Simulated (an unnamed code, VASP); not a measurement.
# In2Te2O: VASP beside the unnamed code

```
In Te O
1.0
     4.95251    0.00000    0.00000
    -2.47625    4.28900    0.00000
     0.00000    0.00000    6.25759
In Te O
2 2 1
Direct
  0.00000 0.00000 0.74793
  0.00000 0.00000 0.25207
  0.33333 0.66667 0.39541
  0.66667 0.33333 0.60459
  0.00000 0.00000 0.00000
```

Alike in both runs: task relaxation of cell and atoms; functional PBE; k mesh 3 × 3 × 2; occupations gaussian, width 0.15 eV; no spin polarisation.

|  | VASP | unnamed code |
| --- | --- | --- |
| version | VASP 6.6.1 | unnamed code |
| potentials or method | VASP PAW PBE potentials, release 64 (In_d, Te, O) | scalar-relativistic, plane waves, PAW |
| plane-wave cutoff (eV) | 600 | 420 |
| valence electrons in the cell | 44 | 64 |

The unnamed code gave:

| Property | Result |
| --- | --- |
| gap on the k mesh at the Fermi level, each at its own relaxed structure (eV) | 0.62 |
| relaxed volume (Å³/atom) | 32.98 |
| relaxed length of the cell vector where the two differ most in proportion (Å) | 9.189 |

Problem. Which values does VASP return?

Solution. gap on the k mesh at the Fermi level, each at its own relaxed structure (eV): 0.41; relaxed volume (Å³/atom): 32.04; relaxed length of the cell vector where the two differ most in proportion (Å): 8.861.

VASP's potentials hold 44 valence electrons a cell and the unnamed code's 64, so a difference there can come from the potentials and not from the codes.

The k mesh is coarse, so the values compare programs but aren't converged. Neither program's run includes spin-orbit coupling. Noted on VASP's run: the volume moved by over 15 %.

How long it took:

- unnamed code: 134 s of wall time on 1 thread of an Intel Xeon at 2.5 GHz (Skylake/Cascade Lake), started by `dft run input.yaml --threads 1 --pin off --max-ram 2560MiB --backend cpu --events-out ev --progress --plain --runs-dir out`.

Each time is that of a single run on a shared host, so it is rough. The unnamed code's time covers its whole relaxation, of 14 steps. The unnamed code was a development build. These times show the scale of the cost.
